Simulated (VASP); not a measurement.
# H22SO10 in VASP: single point with LDA

Aim: the single point of H22SO10 with LDA.

All numbers are computed with VASP 6.6.1; they aren't measurements. Logs are shortened: lines on timing, memory, paths and dates and some standing lists are left out, and cuts for length are marked.

### 1 The cell of the first run

The cell holds a disordered packing, 33 atoms: a = 7.114 Å, b = 7.114 Å, c = 7.114 Å, α = 90.00°, β = 90.00°, γ = 90.00°.

### 2 Single point, LDA

INCAR

```
SYSTEM = H22SO10
PREC = Accurate
ENCUT = 1000
EDIFF = 1E-6
ISMEAR = -1
SIGMA = 0.02
LREAL = Auto
LASPH = .TRUE.
NELM = 120
ALGO = Normal
ISIF = 2
LWAVE = .FALSE.
LCHARG = .FALSE.
GGA = CA
NBANDS = 66
GGA_COMPAT = .FALSE.
```

KPOINTS

```
Automatic mesh
0
G
  1 1 1
  0 0 0
```

POSCAR

```
H22SO10
1.0
    7.1137870000      0.0000000000      0.0000000000
    0.0000000000      7.1137870000      0.0000000000
    0.0000000000      0.0000000000      7.1137870000
O H S
10 22 1
Direct
    0.7173902265      0.1940507153      0.7260084883
    0.2252676651      0.0781096914      0.4061296723
    0.2572015516      0.6529118179     -0.0442995157
    0.0263900670      0.2800153707      0.9312930817
    0.1945687802      0.5631181467      0.3089810556
    0.5498351682      0.8965020879      0.4359602624
    0.3467428150      0.2046003477      0.0849253433
    0.5691413481      0.4475600415      0.9623954364
    0.3816575091     -0.0249374663      0.7981865689
    0.9076288351      0.0741297934      0.2230577037
    0.8475687227      0.2039183456      0.7773833900
    0.7286482111      0.1551615759      0.5945648705
    0.2924198911      0.1324400129      0.2919081785
    0.0971029022      0.0553008281      0.3485217141
    0.3025000608      0.7807905362     -0.0795389321
    0.2279744978      0.6421570052      0.0947220946
    0.1589142008      0.2553755850      0.9858580879
    0.0199322435      0.4172931106      0.9278004715
    0.1119378698      0.6163055938      0.4097084842
    0.1890422675      0.4267289243      0.3246844618
    0.4163842091      0.9381688150      0.4173613446
    0.5414082424      0.7594262454      0.4310703018
    0.4479403809      0.3071369228      0.0504532239
    0.3711777783      0.1045928717     -0.0121922416
    0.6103750872      0.3796435279      0.8466637645
    0.4620179234      0.5348150254      0.9328992975
    0.3057281563      0.0229306892      0.6923735694
    0.5111967641     -0.0225477109      0.7471325798
    0.9229920580      0.1547186449      0.1083063841
    0.7886094591      0.0049129833      0.2155435404
    1.0759165232      0.6966512491      0.7769996578
    1.0498566755      0.8991351295      0.5869609278
    0.9482718090      0.7444820429      0.6366082320
```

Potentials or basis: VASP PAW LDA potentials, release 64 (O_h, H_h, S).

Launch:

```
$ cat potpaw_LDA.64/O_h/POTCAR potpaw_LDA.64/H_h/POTCAR potpaw_LDA.64/S/POTCAR > POTCAR
$ mpirun -np 1 vasp_gam > vasp.out
```

OUTCAR:

```text
SYSTEM = H22SO10
   PREC = Accurate
   ENCUT = 1000
   EDIFF = 1E-6
   ISMEAR = -1
   LREAL = Auto
   LASPH = .TRUE.
   NELM = 120
   ISIF = 2
   GGA = CA

 ion  position               nearest neighbor table
   1  0.717  0.194  0.726-  12 0.98  11 1.00
   2  0.225  0.078  0.406-  14 1.01  13 1.02
   3  0.257  0.653  0.956-  15 1.00  16 1.01
   4  0.026  0.280  0.931-  18 0.98  17 1.03
   5  0.195  0.563  0.309-  20 0.98  19 1.00
   6  0.550  0.897  0.436-  22 0.98  21 1.00
   7  0.347  0.205  0.085-  24 1.01  23 1.05
   8  0.569  0.448  0.962-  25 1.00  26 1.01
   9  0.382  0.975  0.798-  27 0.99  28 0.99
  10  0.908  0.074  0.223-  30 0.98  29 1.00
  11  0.848  0.204  0.777-   1 1.00
  12  0.729  0.155  0.595-   1 0.98
  13  0.292  0.132  0.292-   2 1.02
  14  0.097  0.055  0.349-   2 1.01
  15  0.303  0.781  0.920-   3 1.00
  16  0.228  0.642  0.095-   3 1.01
[... 14 lines left out ...]
  31  0.076  0.697  0.777-  33 1.39
  32  0.050  0.899  0.587-  33 1.36
  33  0.948  0.744  0.637-  32 1.36  31 1.39

  LATTYP: Found a simple cubic cell.
 ALAT       =     7.1137870000

  Lattice vectors:

 A1 = (   7.1137870000,   0.0000000000,   0.0000000000)
 A2 = (   0.0000000000,   7.1137870000,   0.0000000000)
 A3 = (   0.0000000000,   0.0000000000,   7.1137870000)

Analysis of symmetry for initial positions (statically):
=====================================================================
 Subroutine PRICEL returns:
 Original cell was already a primitive cell.

 Routine SETGRP: Setting up the symmetry group for a
 simple cubic supercell.

 Subroutine GETGRP returns: Found  1 space group operations
 (whereof  1 operations were pure point group operations)
 out of a pool of 48 trial point group operations.

The static configuration has the point symmetry C_1 .

Analysis of symmetry for dynamics (positions and initial velocities):
=====================================================================
 Subroutine PRICEL returns:
 Original cell was already a primitive cell.

 Routine SETGRP: Setting up the symmetry group for a
 simple cubic supercell.

 Subroutine GETGRP returns: Found  1 space group operations
 (whereof  1 operations were pure point group operations)
 out of a pool of 48 trial point group operations.

The dynamic configuration has the point symmetry C_1 .

 Subroutine INISYM returns: Found  1 space group operations
 (whereof  1 operations are pure point group operations),
 and found     1 'primitive' translations

----------------------------------------------------------------------------------------

                                     Primitive cell

  volume of cell :     360.0001

  direct lattice vectors                    reciprocal lattice vectors
     7.113787000  0.000000000  0.000000000     0.140572103  0.000000000  0.000000000
     0.000000000  7.113787000  0.000000000     0.000000000  0.140572103  0.000000000
     0.000000000  0.000000000  7.113787000     0.000000000  0.000000000  0.140572103

  length of vectors
     7.113787000  7.113787000  7.113787000     0.140572103  0.140572103  0.140572103

  position of ions in fractional coordinates (direct lattice)
     0.717390227  0.194050715  0.726008488
     0.225267665  0.078109691  0.406129672
     0.257201552  0.652911818  0.955700484
     0.026390067  0.280015371  0.931293082
     0.194568780  0.563118147  0.308981056
     0.549835168  0.896502088  0.435960262
[... 25 lines left out ...]
     0.049856676  0.899135130  0.586960928
     0.948271809  0.744482043  0.636608232

  ion indices of the primitive-cell ions
   primitive index   ion index
                 1           1
                 2           2
                 3           3
                 4           4
                 5           5
                 6           6
[... 25 lines left out ...]
                32          32
                33          33

----------------------------------------------------------------------------------------

 KPOINTS: Automatic mesh

Automatic generation of k-mesh.
 Grid dimensions read from file:
 generate k-points for:    1    1    1

 Generating k-lattice:

  Cartesian coordinates                     Fractional coordinates (reciprocal lattice)
     0.140572103  0.000000000  0.000000000     1.000000000  0.000000000  0.000000000
     0.000000000  0.140572103  0.000000000     0.000000000  1.000000000  0.000000000
     0.000000000  0.000000000  0.140572103     0.000000000  0.000000000  1.000000000

  Length of vectors
     0.140572103  0.140572103  0.140572103

  Shift w.r.t. Gamma in fractional coordinates (k-lattice)
     0.000000000  0.000000000  0.000000000

 Subroutine IBZKPT returns following result:
 ===========================================

 Found      1 irreducible k-points:

 Following reciprocal coordinates:
            Coordinates               Weight
  0.000000  0.000000  0.000000      1.000000
   k-points           NKPTS =      1   k-points in BZ     NKDIM =      1   number of bands    NBANDS=     66
   number of dos      NEDOS =    301   number of ions     NIONS =     33
   total plane-waves  NPLWV = 512000
   dimension x,y,z NGX =    80 NGY =   80 NGZ =   80
   dimension x,y,z NGXF=   160 NGYF=  160 NGZF=  160
   ions per type =              10  22   1
   NGX,Y,Z   is equivalent  to a cutoff of  18.70, 18.70, 18.70 a.u.
   NGXF,Y,Z  is equivalent  to a cutoff of  37.39, 37.39, 37.39 a.u.
 SYSTEM =  H22SO10
   PREC   = accura    normal or accurate (medium, high low for compatibility)
   ISTART =      0    job   : 0-new  1-cont  2-samecut
   ICHARG =      2    charge: 1-file 2-atom 10-const
   ISPIN  =      1    spin polarized calculation?
   LNONCOLLINEAR =      F non collinear calculations
   LSORBIT =      F    spin-orbit coupling
   LASPH  =      T    aspherical Exc in radial PAW
   ENCUT  = 1000.0 eV  73.50 Ry    8.57 a.u.  18.34 18.34 18.34*2*pi/ulx,y,z
   NELM   =    120;   NELMIN=  2; NELMDL= -5     # of ELM steps
   EDIFF  = 0.1E-05   stopping-criterion for ELM
   LREAL  =      T    real-space projection
   EDIFFG = 0.1E-04   stopping-criterion for IOM
   NSW    =      0    number of steps for IOM
[... 5 lines left out ...]
   TEBEG  =    0.0;   TEEND  =   0.0 temperature during run
   PSTRESS=    0.0 pullay stress
   NELECT =      88.0000    total number of electrons
   NUPDOWN=      -1.0000    fix difference up-down
   EMIN   =  10.00;   EMAX   =-10.00  energy-range for DOS
   EFERMI =   0.00;   METHOD = LEGACY
   ISMEAR =    -1;   SIGMA  =   0.02  broadening in eV -4-tet -1-fermi 0-gaus
   EFERMI_NEDOS =   21; number of points for ismear=-14 and -15
   IALGO  =     38    algorithm
   IMIX   =      4    mixing-type and parameters
     AMIX     =   0.40;   BMIX     =  1.00
     AMIX_MAG =   1.60;   BMIX_MAG =  1.00
  volume/ion in A,a.u.               =      10.91        73.62
  Fermi-wavevector in a.u.,A,eV,Ry     =   1.023611  1.934344 14.255900  1.047779
  Thomas-Fermi vector in A             =   2.157354
   LORBIT       =      0    0 simple, 1 ext, 2 COOP (PROOUT), +10 PAW based schemes
   GGA     = CA    functional components
   LHFCALC =     F    Hartree Fock is set to
   AEXX    =    0.0000 exact exchange contribution
   IVDW    =     0    specifies the selected vdW correction
   LEPSILON=     F    determine dielectric tensor
   LRPA    =     F    only Hartree local field effects (RPA)
 non-spin polarized calculation
  energy-cutoff  :     1000.00
  volume of cell :      360.00
 maximum number of plane-waves:     12863
 NGX is ok and might be reduce to    80
   NGX = 37   NGY = 37   NGZ = 37

 number of electron      88.0000002 magnetization

 Free energy of the ion-electron system (eV)
  ---------------------------------------------------
  ext. energy  EPLUGINS =         0.00000000
  ---------------------------------------------------
  free energy    TOTEN  =      -168.26216990 eV

  energy without entropy =     -168.26216990  energy(sigma->0) =     -168.26216990

 E-fermi :  -2.5463     XC(G=0):  -7.1337

 val. band max:       -3.0727836469   @ k =   0.0000   0.0000   0.0000
 cond. band min:       1.0056808467   @ k =   0.0000   0.0000   0.0000
 fundamental gap:      4.0784644937
 Fermi energy:        -2.5463419901

 k-point     1 :       0.0000    0.0000    0.0000
  band No.  band energies     occupation
      1     -22.5854      2.00000
      2     -22.0649      2.00000
      3     -21.8054      2.00000
      4     -21.6722      2.00000
      5     -21.5627      2.00000
      6     -21.4898      2.00000
[... 48 lines left out ...]
     55       5.7449      0.00000
     56       5.8568      0.00000
 [bands above 56 left out]

------------------------ aborting loop because EDIFF is reached ----------------------------------------

  FORCE on cell =-STRESS in cart. coord.  units (eV):
  Direction    XX          YY          ZZ          XY          YZ          ZX
  --------------------------------------------------------------------------------------
  -------------------------------------------------------------------------------------
  Total       -2.8723383     -1.5520507     -4.0522766     -1.0288614      0.2890744      0.0771103
  in kB      -12.7833180     -6.9073890    -18.0346239     -4.5789395      1.2865232      0.3431788
  external PRESSURE =     -12.5751103 kB  Pullay stress =       0.0000000 kB

 VOLUME and BASIS-vectors are now :
 -----------------------------------------------------------------------------
  energy-cutoff  :     1000.00
  volume of cell :      360.00
      direct lattice vectors                 reciprocal lattice vectors
     7.113787000  0.000000000  0.000000000     0.140572103  0.000000000  0.000000000
     0.000000000  7.113787000  0.000000000     0.000000000  0.140572103  0.000000000
     0.000000000  0.000000000  7.113787000     0.000000000  0.000000000  0.140572103

 POSITION                                       TOTAL-FORCE (eV/Angst)
 -----------------------------------------------------------------------------------
      5.10336      1.38044      5.16467         0.022661     -0.043498     -0.034050
      1.60251      0.55566      2.88912         0.036358      0.023542      0.025822
      1.82968      4.64468      6.79865         0.001368     -0.062747     -0.092893
      0.18773      1.99197      6.62502         0.012868     -0.014349      0.039726
      1.38412      4.00590      2.19803         0.008899      0.054830     -0.007226
      3.91141      6.37752      3.10133        -0.011242     -0.118797     -0.041940
[... 25 lines left out ...]
      0.35467      6.39626      4.17552        -0.083717     -0.116615      0.043399
      6.74580      5.29609      4.52870         0.148124      0.058608     -0.042561
 -----------------------------------------------------------------------------------
    total drift:                               -0.006534      0.001491     -0.006393

  FREE ENERGIE OF THE ION-ELECTRON SYSTEM (eV)
  ---------------------------------------------------
  free  energy   TOTEN  =      -168.2621699040 eV

  energy  without entropy=     -168.2621699040  energy(sigma->0) =     -168.26216990
```

It took 1.9 min on 1 thread of Intel Xeon Platinum 8375C at 2.90GHz (Ice Lake), shared host; peak memory 0.67 GiB.

Results:

```
Free energy            : -168.2622 eV
Pressure               : -1.3 GPa
Largest force          : 0.260 eV/Å
Band gap on the k mesh : 4.08 eV
```

Forces in eV/Å, atoms in the order of the input:
```
O    0.023 -0.043 -0.034
O    0.036  0.024  0.026
O    0.001 -0.063 -0.093
O    0.013 -0.014  0.040
O    0.009  0.055 -0.007
O   -0.011 -0.119 -0.042
O   -0.074 -0.025  0.033
O    0.019 -0.048 -0.055
O   -0.029 -0.054  0.010
O   -0.239 -0.101 -0.017
H    0.027  0.004  0.105
H   -0.027 -0.017 -0.042
H    0.013  0.011 -0.003
H   -0.021  0.029  0.024
H   -0.002  0.026  0.000
H    0.020  0.012  0.010
H   -0.056 -0.026  0.003
H   -0.084  0.035  0.041
H    0.019 -0.014 -0.066
H    0.033 -0.033 -0.005
H    0.016  0.110 -0.011
H    0.133  0.105 -0.001
H    0.022  0.026 -0.020
H   -0.001 -0.026 -0.032
H   -0.002 -0.010  0.020
H   -0.038  0.011 -0.012
H   -0.033  0.040 -0.092
H    0.078  0.048  0.007
H    0.004  0.007  0.099
H    0.131  0.107  0.188
H   -0.044  0.002 -0.073
H   -0.084 -0.117  0.043
S    0.148  0.059 -0.043
```

Stress tensor (GPa, compression positive):
```
-1.28 -0.46  0.03
-0.46 -0.69  0.13
 0.03  0.13 -1.80
```

Caveat: the k points lie up to 0.88 Å⁻¹ apart, too coarse for converged energies, forces and pressures.
